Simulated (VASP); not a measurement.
# ZrWSe3 (P3m1) in VASP: single point with PBE

Aim: the single point of ZrWSe3 with PBE.

All numbers are computed with VASP 6.6.1; they aren't measurements. Logs are shortened: lines on timing, memory, paths and dates and some standing lists are left out, and cuts for length are marked.

## 1. The cell of the first run

Symmetry: P3m1, No. 156, trigonal system. The conventional cell has a = 3.403 Å, b = 3.403 Å, c = 10.651 Å, α = 90.00°, β = 90.00°, γ = 120.00°. Zr (site symmetry 3m) has 6 Se at 2.63 to 2.93 Å and 6 Zr at 3.40 Å within 3.5 Å. Within 3.5 Å of W (site symmetry 3m) lie 6 Se at 2.55 to 2.68 Å and 6 W at 3.40 Å. Within 3.5 Å of Se (site symmetry 3m) lie 3 Zr at 2.63 Å and 6 Se at 3.40 Å. Se (site symmetry 3m) has 3 W at 2.68 Å and 3 Zr at 2.93 Å and 7 Se at 3.40 to 3.44 Å within 3.5 Å. Se (site symmetry 3m) has 3 W at 2.55 Å and 7 Se at 3.40 to 3.44 Å within 3.5 Å.

## 2. Single point, PBE

Input file INCAR:

```
SYSTEM = ZrWSe3
PREC = Accurate
ENCUT = 500
EDIFF = 1E-6
ISMEAR = 0
SIGMA = 0.15
LREAL = .False.
LASPH = .True.
NELM = 120
ALGO = Normal
ISIF = 2
LWAVE = .False.
LCHARG = .False.
GGA = PE
NBANDS = 30
GGA_COMPAT = .False.
```

Input file KPOINTS:

```
Automatic mesh
0
Gamma
  4 4 2
  0 0 0
```

Input file POSCAR:

```
ZrWSe3
1.0
    3.4033289495      0.0000000000      0.0000000000
   -1.7016644747      2.9473693277      0.0000000000
    0.0000000000      0.0000000000     10.6507928921
Zr W Se
1 1 3
Direct
    0.0000000000      0.0000000000      0.5134498476
    0.6666666667      0.3333333333      0.1385012159
    0.6666666667      0.3333333333      0.6774977008
    0.3333333333      0.6666666667      0.3090629133
    0.3333333333      0.6666666667     -0.0135116776
```

Potentials or basis: VASP PAW PBE potentials, release 64 (Zr_sv, W_sv, Se).

Run with:

```sh
$ cat potpaw_PBE.64/Zr_sv/POTCAR potpaw_PBE.64/W_sv/POTCAR potpaw_PBE.64/Se/POTCAR > POTCAR
$ mpirun -np 1 vasp_std > vasp.out
```

OUTCAR:

```text
SYSTEM = ZrWSe3
   PREC = Accurate
   ENCUT = 500
   EDIFF = 1E-6
   ISMEAR = 0
   LREAL = .False.
   LASPH = .True.
   NELM = 120
   ISIF = 2
   GGA = PE

 ion  position               nearest neighbor table
   1  0.000  0.000  0.513-   3 2.63   3 2.63   3 2.63   4 2.93   4 2.93   4 2.93
   2  0.667  0.333  0.139-   5 2.55   5 2.55   5 2.55   4 2.68   4 2.68   4 2.68
   3  0.667  0.333  0.677-   1 2.63   1 2.63   1 2.63
   4  0.333  0.667  0.309-   2 2.68   2 2.68   2 2.68   1 2.93   1 2.93   1 2.93
   5  0.333  0.667  0.986-   2 2.55   2 2.55   2 2.55

  LATTYP: Found a hexagonal cell.
 ALAT       =     3.4033289495
 C/A-ratio  =     3.1295220210

  Lattice vectors:

 A1 = (   3.4033289495,   0.0000000000,   0.0000000000)
 A2 = (  -1.7016644747,   2.9473693277,   0.0000000000)
 A3 = (   0.0000000000,   0.0000000000,  10.6507928921)

Analysis of symmetry for initial positions (statically):
=====================================================================
 Subroutine PRICEL returns:
 Original cell was already a primitive cell.

 Routine SETGRP: Setting up the symmetry group for a
 hexagonal supercell.

 Subroutine GETGRP returns: Found  6 space group operations
 (whereof  6 operations were pure point group operations)
 out of a pool of 24 trial point group operations.

The static configuration has the point symmetry C_3v.

Analysis of symmetry for dynamics (positions and initial velocities):
=====================================================================
 Subroutine PRICEL returns:
 Original cell was already a primitive cell.

 Routine SETGRP: Setting up the symmetry group for a
 hexagonal supercell.

 Subroutine GETGRP returns: Found  6 space group operations
 (whereof  6 operations were pure point group operations)
 out of a pool of 24 trial point group operations.

The dynamic configuration has the point symmetry C_3v.

 Subroutine INISYM returns: Found  6 space group operations
 (whereof  6 operations are pure point group operations),
 and found     1 'primitive' translations

----------------------------------------------------------------------------------------

                                     Primitive cell

  volume of cell :     106.8367

  direct lattice vectors                    reciprocal lattice vectors
     3.403328950  0.000000000  0.000000000     0.293829957  0.169642805  0.000000000
    -1.701664475  2.947369328  0.000000000     0.000000000  0.339285610  0.000000000
     0.000000000  0.000000000 10.650792892     0.000000000  0.000000000  0.093889724

  length of vectors
     3.403328950  3.403328949 10.650792892     0.339285610  0.339285610  0.093889724

  position of ions in fractional coordinates (direct lattice)
     0.000000000  0.000000000  0.513449848
     0.666666667  0.333333333  0.138501216
     0.666666667  0.333333333  0.677497701
     0.333333333  0.666666667  0.309062913
     0.333333333  0.666666667  0.986488322

  ion indices of the primitive-cell ions
   primitive index   ion index
                 1           1
                 2           2
                 3           3
                 4           4
                 5           5

----------------------------------------------------------------------------------------

 KPOINTS: Automatic mesh

Automatic generation of k-mesh.
 Grid dimensions read from file:
 generate k-points for:    4    4    2

 Generating k-lattice:

  Cartesian coordinates                     Fractional coordinates (reciprocal lattice)
     0.073457489  0.042410701  0.000000000     0.250000000 -0.000000000  0.000000000
     0.000000000  0.084821402  0.000000000     0.000000000  0.250000000  0.000000000
     0.000000000  0.000000000  0.046944862     0.000000000  0.000000000  0.500000000

  Length of vectors
     0.084821402  0.084821402  0.046944862

  Shift w.r.t. Gamma in fractional coordinates (k-lattice)
     0.000000000  0.000000000  0.000000000

 Subroutine IBZKPT returns following result:
 ===========================================

 Found      8 irreducible k-points:

 Following reciprocal coordinates:
            Coordinates               Weight
  0.000000  0.000000  0.000000      1.000000
  0.250000  0.000000  0.000000      6.000000
  0.500000  0.000000  0.000000      3.000000
  0.250000  0.250000  0.000000      6.000000
  0.000000  0.000000  0.500000      1.000000
  0.250000  0.000000  0.500000      6.000000
  0.500000  0.000000  0.500000      3.000000
  0.250000  0.250000  0.500000      6.000000
   k-points           NKPTS =      8   k-points in BZ     NKDIM =      8   number of bands    NBANDS=     30
   number of dos      NEDOS =    301   number of ions     NIONS =      5
   total plane-waves  NPLWV =  62720
   dimension x,y,z NGX =    28 NGY =   28 NGZ =   80
   dimension x,y,z NGXF=    56 NGYF=   56 NGZF=  160
   ions per type =               1   1   3
   NGX,Y,Z   is equivalent  to a cutoff of  13.68, 13.68, 12.49 a.u.
   NGXF,Y,Z  is equivalent  to a cutoff of  27.35, 27.35, 24.97 a.u.
 SYSTEM =  ZrWSe3
   PREC   = accura    normal or accurate (medium, high low for compatibility)
   ISTART =      0    job   : 0-new  1-cont  2-samecut
   ICHARG =      2    charge: 1-file 2-atom 10-const
   ISPIN  =      1    spin polarized calculation?
   LNONCOLLINEAR =      F non collinear calculations
   LSORBIT =      F    spin-orbit coupling
   LASPH  =      T    aspherical Exc in radial PAW
   ENCUT  =  500.0 eV  36.75 Ry    6.06 a.u.   6.21  6.21 19.42*2*pi/ulx,y,z
   NELM   =    120;   NELMIN=  2; NELMDL= -5     # of ELM steps
   EDIFF  = 0.1E-05   stopping-criterion for ELM
   LREAL  =      F    real-space projection
   EDIFFG = 0.1E-04   stopping-criterion for IOM
   NSW    =      0    number of steps for IOM
   IBRION =     -1    ionic relax: 0-MD 1-quasi-New 2-CG
   NFREE  =      0    steps in history (QN), initial steepest desc. (CG)
   ISIF   =      2    stress and relaxation
   ISYM   =      2    0-nonsym 1-usesym 2-fastsym
   POTIM  = 0.5000    time-step for ionic-motion
   TEBEG  =    0.0;   TEEND  =   0.0 temperature during run
   PSTRESS=    0.0 pullay stress
   NELECT =      44.0000    total number of electrons
   NUPDOWN=      -1.0000    fix difference up-down
   EMIN   =  10.00;   EMAX   =-10.00  energy-range for DOS
   EFERMI =   0.00;   METHOD = LEGACY
   ISMEAR =     0;   SIGMA  =   0.15  broadening in eV -4-tet -1-fermi 0-gaus
   EFERMI_NEDOS =   21; number of points for ismear=-14 and -15
   IALGO  =     38    algorithm
   IMIX   =      4    mixing-type and parameters
     AMIX     =   0.40;   BMIX     =  1.00
     AMIX_MAG =   1.60;   BMIX_MAG =  1.00
  volume/ion in A,a.u.               =      21.37       144.19
  Fermi-wavevector in a.u.,A,eV,Ry     =   1.218014  2.301713 20.185030  1.483558
  Thomas-Fermi vector in A             =   2.353315
   LORBIT       =      0    0 simple, 1 ext, 2 COOP (PROOUT), +10 PAW based schemes
   GGA     = PE    functional components
   LHFCALC =     F    Hartree Fock is set to
   AEXX    =    0.0000 exact exchange contribution
   IVDW    =     0    specifies the selected vdW correction
   LEPSILON=     F    determine dielectric tensor
   LRPA    =     F    only Hartree local field effects (RPA)
 non-spin polarized calculation
 Gauss-broadening in eV      SIGMA  =   0.15
  energy-cutoff  :      500.00
  volume of cell :      106.84
 maximum number of plane-waves:      2739
 NGX is ok and might be reduce to    28

 number of electron      44.0000000 magnetization

 Free energy of the ion-electron system (eV)
  ---------------------------------------------------
  ext. energy  EPLUGINS =         0.00000000
  ---------------------------------------------------
  free energy    TOTEN  =       -34.51617479 eV

  energy without entropy =      -34.45716430  energy(sigma->0) =      -34.48666955

 E-fermi :   6.8947     XC(G=0): -10.5923

 val. band max:        6.8541010733   @ k =   0.2500   0.2500   0.0000
 cond. band min:       6.9259342763   @ k =   0.2500   0.2500   0.5000
 fundamental gap:      0.0718332029
 Fermi energy:         6.8947465928

 k-point     1 :       0.0000    0.0000    0.0000
  band No.  band energies     occupation
      1     -68.1468      2.00000
      2     -42.1561      2.00000
      3     -32.3127      2.00000
      4     -32.2930      2.00000
      5     -32.2930      2.00000
      6     -20.3194      2.00000
[... 22 lines left out ...]
     29       9.6765      0.00000
     30      10.6415      0.00000

 k-point     2 :       0.2500    0.0000    0.0000
  band No.  band energies     occupation
      1     -68.1438      2.00000
      2     -42.1320      2.00000
      3     -32.3714      2.00000
      4     -32.3117      2.00000
      5     -32.2982      2.00000
      6     -20.2793      2.00000
[... 22 lines left out ...]
     29      10.4131      0.00000
     30      11.0135      0.00000

 k-point     3 :       0.5000    0.0000    0.0000
  band No.  band energies     occupation
      1     -68.1407      2.00000
      2     -42.1078      2.00000
      3     -32.4486      2.00000
      4     -32.3304      2.00000
      5     -32.2838      2.00000
      6     -20.4997      2.00000
[... 22 lines left out ...]
     29      10.9118      0.00000
     30      11.0314      0.00000

 k-point     4 :       0.2500    0.2500    0.0000
  band No.  band energies     occupation
      1     -68.1407      2.00000
      2     -42.1078      2.00000
      3     -32.4199      2.00000
      4     -32.3596      2.00000
      5     -32.2838      2.00000
      6     -20.4102      2.00000
[... 22 lines left out ...]
     29      11.0011      0.00000
     30      11.5539      0.00000

 k-point     5 :       0.0000    0.0000    0.5000
  band No.  band energies     occupation
      1     -68.1467      2.00000
      2     -42.1561      2.00000
      3     -32.3127      2.00000
      4     -32.2929      2.00000
      5     -32.2929      2.00000
      6     -20.3194      2.00000
[... 22 lines left out ...]
     29       9.9472      0.00000
     30      10.6610      0.00000

 k-point     6 :       0.2500    0.0000    0.5000
  band No.  band energies     occupation
      1     -68.1437      2.00000
      2     -42.1320      2.00000
      3     -32.3714      2.00000
      4     -32.3117      2.00000
      5     -32.2982      2.00000
      6     -20.2793      2.00000
[... 22 lines left out ...]
     29      10.2514      0.00000
     30      11.0538      0.00000

 k-point     7 :       0.5000    0.0000    0.5000
  band No.  band energies     occupation
      1     -68.1407      2.00000
      2     -42.1078      2.00000
      3     -32.4486      2.00000
      4     -32.3304      2.00000
      5     -32.2838      2.00000
      6     -20.4997      2.00000
[... 22 lines left out ...]
     29      10.7329      0.00000
     30      11.2739      0.00000

 k-point     8 :       0.2500    0.2500    0.5000
  band No.  band energies     occupation
      1     -68.1407      2.00000
      2     -42.1078      2.00000
      3     -32.4199      2.00000
      4     -32.3596      2.00000
      5     -32.2838      2.00000
      6     -20.4102      2.00000
[... 22 lines left out ...]
     29      10.9738      0.00000
     30      11.4294      0.00000

------------------------ aborting loop because EDIFF is reached ----------------------------------------

  FORCE on cell =-STRESS in cart. coord.  units (eV):
  Direction    XX          YY          ZZ          XY          YZ          ZX
  --------------------------------------------------------------------------------------
  -------------------------------------------------------------------------------------
  Total        0.1051170      0.1051170     -0.0492560      0.0000000      0.0000000      0.0000000
  in kB        1.5763877      1.5763877     -0.7386674      0.0000000      0.0000000      0.0000000
  external PRESSURE =       0.8047027 kB  Pullay stress =       0.0000000 kB

 VOLUME and BASIS-vectors are now :
 -----------------------------------------------------------------------------
  energy-cutoff  :      500.00
  volume of cell :      106.84
      direct lattice vectors                 reciprocal lattice vectors
     3.403328950  0.000000000  0.000000000     0.293829957  0.169642805  0.000000000
    -1.701664475  2.947369328  0.000000000     0.000000000  0.339285610  0.000000000
     0.000000000  0.000000000 10.650792892     0.000000000  0.000000000  0.093889724

 POSITION                                       TOTAL-FORCE (eV/Angst)
 -----------------------------------------------------------------------------------
      0.00000      0.00000      5.46865         0.000000     -0.000000     -0.037285
      1.70166      0.98246      1.47515        -0.000000      0.000000      0.028266
      1.70166      0.98246      7.21589         0.000000     -0.000000      0.023292
     -0.00000      1.96491      3.29177         0.000000     -0.000000     -0.013689
     -0.00000      1.96491     10.50688         0.000000     -0.000000     -0.000583
 -----------------------------------------------------------------------------------
    total drift:                               -0.000000      0.000000      0.000308

  FREE ENERGIE OF THE ION-ELECTRON SYSTEM (eV)
  ---------------------------------------------------
  free  energy   TOTEN  =       -34.5161747948 eV

  energy  without entropy=      -34.4571642981  energy(sigma->0) =      -34.48666955
```

Wall time 74 s (1 thread of Intel Xeon (Emerald Rapids), shared host); peak memory 0.25 GiB.

What came out:

| Item | Value |
| --- | --- |
| Free energy | -34.5162 eV |
| Pressure | 0.1 GPa |
| Largest force | 0.037 eV/Å |
| Band gap on the k mesh | zero (bands 22 and 23 overlap by 0.43 eV) |

Forces on the atoms (eV/Å):
```
Zr   0.000  0.000 -0.037
W    0.000  0.000  0.028
Se   0.000  0.000  0.023
Se   0.000  0.000 -0.014
Se   0.000  0.000 -0.001
```

Levels at points of the mesh, in eV from the Fermi level:
| k point | band 18 | band 19 | band 20 | band 21 | band 22 | band 23 | band 24 | band 25 | band 26 | band 27 |
| --- | --- | --- | --- | --- | --- | --- | --- | --- | --- | --- |
| (0.00, 0.00, 0.00) | -2.46 | -1.37 | -1.18 | -1.18 | 0.28 | 0.79 | 0.79 | 1.40 | 1.40 | 2.00 |
| (0.50, 0.00, 0.00) | -2.94 | -2.61 | -1.90 | -1.58 | -0.76 | 0.54 | 1.05 | 1.47 | 2.30 | 2.38 |
| (0.00, 0.00, 0.50) | -2.47 | -1.17 | -1.17 | -0.99 | 0.27 | 0.77 | 0.77 | 1.39 | 1.39 | 2.01 |
| (0.50, 0.00, 0.50) | -2.87 | -2.65 | -1.95 | -1.52 | -0.78 | 0.50 | 1.06 | 1.49 | 2.15 | 2.39 |

Caveat: the k points lie up to 0.53 Å⁻¹ apart; spin-orbit coupling is left out, which moves the levels of the heavy elements; this functional lacks dispersion, which binds layers or chains, so the pressure and a relaxed spacing across them are unreliable.

The gap in the log of VASP goes by the Fermi energy; the results here count the filled bands.